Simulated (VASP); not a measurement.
Cu2H3:

```
Cu H
1.0
     3.85359    0.00000    0.00000
    -1.92680    3.33731    0.00000
     0.00000    0.00000    3.46030
Cu H
2 3
Direct
  0.33333 0.66667 0.00000
  0.66667 0.33333 0.00000
  0.00000 0.00000 0.83973
  0.00000 0.00000 0.16027
  0.00000 0.00000 0.50000
```

The cell was generated, and may not be a known phase.

```yaml
Program: VASP 6.6.1
Task: relaxation of cell and atoms
Functional: PBE
Potentials_or_basis: VASP PAW PBE potentials, release 64 (Cu, H)
Cutoff: 600 eV
k_mesh: 6 × 6 × 6
Occupations: gaussian, width 0.1 eV
Spin: no spin polarisation
```

At the start: pressure 7.6 GPa; volume 8.90 Å³/atom.

Q: Where does the relaxation end?

A: Over 18 steps the energy falls by 266.9 meV/atom and the volume is 9.15 Å³/atom (+2.8 %); space group P6/mmm (No. 191, to 0.1 Å) before and after.

Step by step:
```csv
step,energy change (eV),largest force (eV/Å),pressure (GPa),volume (Å³)
1,0.0000,1.8051,7.63,44.50
2,-0.5498,1.2465,0.52,47.23
3,-0.7238,1.1592,-3.75,52.38
4,-0.8065,0.1522,-3.09,50.24
5,-0.8104,0.0118,-3.31,50.57
6,-0.8647,0.4436,-2.00,48.92
7,-0.8950,1.0307,-0.17,47.10
8,-0.9276,1.0629,0.22,46.49
9,-1.0398,1.2843,1.64,44.66
10,-1.1926,1.0311,7.23,40.99
11,-1.2429,0.2412,6.99,41.16
12,-1.2434,0.1167,6.98,41.14
13,-1.2822,0.0813,5.03,42.17
14,-1.3325,0.0057,0.43,45.22
15,-1.3330,0.0145,-0.04,45.59
16,-1.3330,0.0166,-0.15,45.68
17,-1.3340,0.0102,-0.12,45.70
18,-1.3347,0.0021,-0.06,45.74
```

Final structure:
```
Cu H
1.0
     4.39907    0.00000    0.00000
    -2.19953    3.80970    0.00000
     0.00000    0.00000    2.72947
Cu H
2 3
Direct
  0.33333 0.66667 0.00000
  0.66667 0.33333 0.00000
  0.00000 0.00000 0.82805
  0.00000 0.00000 0.17195
  0.00000 0.00000 0.50000
```

Caveat: a cell axis changed by over 15 % at a fixed basis, so the end point is rough; an odd number of electrons without spin polarisation forces a metal; a magnetic or distorted state may lie lower.

Timing: the PBE cell relaxation behind this (5 atoms in its input) took 10 min of wall time on one MPI rank of Intel Xeon 8259CL. Command: `mpirun -np 1 vasp_std > vasp.out`. The host was shared with other jobs.
